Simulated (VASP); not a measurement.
Write the native input for VASP 6.6.1 that does the following.

```yaml
Task: single point
Functional: PBE
Dispersion: D4
Potentials_or_basis: VASP PAW PBE potentials, release 64 (Cs_sv, Ag, Bi_d, Br)
Cutoff: 400 eV
k_mesh: 4 × 4 × 4
Occupations: gaussian, width 0.01 eV
Spin: no spin polarisation
Dipole_correction: no
k_mesh_for_the_DOS: 6 × 6 × 6
Occupations_for_the_DOS: tetrahedron
Further_INCAR_settings: ALGO = Normal; EDIFF = 1e-06
```

The system is Cs2AgBiBr6.

```
Cs Ag Bi Br
1.0
     0.00000    5.61610    5.61610
     5.61610    0.00000    5.61610
     5.61610    5.61610    0.00000
Cs Ag Bi Br
2 1 1 6
Direct
  0.25000 0.25000 0.25000
  0.75000 0.75000 0.75000
  0.50000 0.50000 0.50000
  0.00000 0.00000 0.00000
  0.25055 0.74945 0.25055
  0.25055 0.74945 0.74945
  0.74945 0.25055 0.74945
  0.74945 0.25055 0.25055
  0.25055 0.25055 0.74945
  0.74945 0.74945 0.25055
```

The input as run:

POSCAR

```
Cs2AgBiBr6
1.0
    0.0000000000      5.6161000000      5.6161000000
    5.6161000000      0.0000000000      5.6161000000
    5.6161000000      5.6161000000      0.0000000000
Cs Ag Bi Br
2 1 1 6
Direct
    0.2500000000      0.2500000000      0.2500000000
    0.7500000000      0.7500000000      0.7500000000
    0.5000000000      0.5000000000      0.5000000000
    0.0000000000      0.0000000000      0.0000000000
    0.2505500000      0.7494500000      0.2505500000
    0.2505500000      0.7494500000      0.7494500000
    0.7494500000      0.2505500000      0.7494500000
    0.7494500000      0.2505500000      0.2505500000
    0.2505500000      0.2505500000      0.7494500000
    0.7494500000      0.7494500000      0.2505500000
```

INCAR.step1

```
SYSTEM = Cs2AgBiBr6
PREC = Accurate ; ENCUT = 400
EDIFF = 1E-6 ; ISMEAR = 0
SIGMA = 0.01 ; LREAL = .False.
LASPH = .True. ; NELM = 120
ALGO = Normal ; ISIF = 2
LWAVE = .False. ; LCHARG = .True.
LMAXMIX = 4 ; GGA = PE
IVDW = 13 ; NBANDS = 54
GGA_COMPAT = .False. ; NEDOS = 2001
LORBIT = 11
```

KPOINTS.step1

```
regular mesh
0
Gamma
  4 4 4
  0 0 0
```

INCAR.step2

```
SYSTEM = Cs2AgBiBr6
PREC = Accurate ; ENCUT = 400
EDIFF = 1E-6 ; ISMEAR = -5
SIGMA = 0.01 ; LREAL = .False.
LASPH = .True. ; NELM = 120
ALGO = Normal ; ISIF = 2
LWAVE = .False. ; LCHARG = .False.
LMAXMIX = 4 ; GGA = PE
IVDW = 13 ; LORBIT = 10
NEDOS = 1001 ; ICHARG = 11
GGA_COMPAT = .False.
```

KPOINTS.step2

```
regular mesh
0
Gamma
  6 6 6
  0 0 0
```

Potentials or basis: VASP PAW PBE potentials, release 64 (Cs_sv, Ag, Bi_d, Br).

The run is started by

```bash
$ cat potpaw_PBE.64/Cs_sv/POTCAR potpaw_PBE.64/Ag/POTCAR potpaw_PBE.64/Bi_d/POTCAR potpaw_PBE.64/Br/POTCAR > POTCAR
$ cp INCAR.step1 INCAR
$ cp KPOINTS.step1 KPOINTS
$ mpirun -np 1 vasp_std > vasp.out
$ cp INCAR.step2 INCAR
$ cp KPOINTS.step2 KPOINTS
$ mpirun -np 1 vasp_std > vasp.out
```

It gave:

* Valence electrons inside the program's atomic spheres: Cs 6.57; Ag 9.73; Bi 12.60; Br 4.87
* Dispersion energy per atom: -0.235 eV

Wall time 6.7 min on 1 thread of Intel(R) Xeon(R) Processor (Emerald Rapids) (shared host), peak memory 0.49 GiB.
